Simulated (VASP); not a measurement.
Set up this calculation in VASP 6.6.1, as the native input.

```yaml
Task: single point
Functional: PBE
Potentials_or_basis: VASP PAW PBE potentials, release 64 (Zn, Se)
Cutoff: 500 eV
k_mesh: 3 × 3 × 3
Occupations: gaussian, width 0.2 eV
Spin: no spin polarisation
Dipole_correction: no
Further_INCAR_settings: ALGO = Normal; EDIFF = 1e-06; NBANDS = 37
```

The structure of ZnSe7 lies in POSCAR:

```
ZnSe7
1.0
    7.2987727834     -0.0000000028      0.0000000000
   -3.6493863892      6.3209226483      0.0000000000
    0.0000000000      0.0000000000      3.7982788986
Zn Se
1 7
Direct
    0.0000000000      0.0000000000      0.5000000000
   -0.0103103886      0.4948448057      0.5000000000
    0.5051551943      0.4948448057      0.5000000000
    0.5051551943      1.0103103886      0.5000000000
    0.1492916803      0.2985833606      0.0000000000
    0.1492916803      0.8507083197      0.0000000000
    0.7014166394      0.8507083197      0.0000000000
    0.6666666667      0.3333333333      0.0000000000
```

The cell was generated, and may not be a known phase.

The input as run:

INCAR

```
SYSTEM = ZnSe7
PREC = Accurate ; ENCUT = 500
EDIFF = 1E-6 ; ISMEAR = 0
SIGMA = 0.2 ; LREAL = .False.
LASPH = .True. ; NELM = 120
ALGO = Normal ; ISIF = 2
LWAVE = .False. ; LCHARG = .True.
GGA = PE ; LELF = .True.
LVHAR = .True. ; NBANDS = 37
GGA_COMPAT = .False.
```

KPOINTS

```
Automatic mesh
0
Gamma
  3 3 3
  0 0 0
```

Potentials or basis: VASP PAW PBE potentials, release 64 (Zn, Se).

Launch:

```console
$ cat potpaw_PBE.64/Zn/POTCAR potpaw_PBE.64/Se/POTCAR > POTCAR
$ mpirun -np 1 vasp_std > vasp.out
```

It gave:

```json
{"Pressure": "-0.3 GPa", "Largest force": "0.044 eV/Å", "Band gap on the k mesh": "0.11 eV (least direct gap 0.23 eV)"}
```

Caveat: the k points lie up to 0.55 Å⁻¹ apart.

Run time: 51 s on 1 thread of Intel Xeon 8481C, with other jobs on the host, peak memory 0.27 GiB.
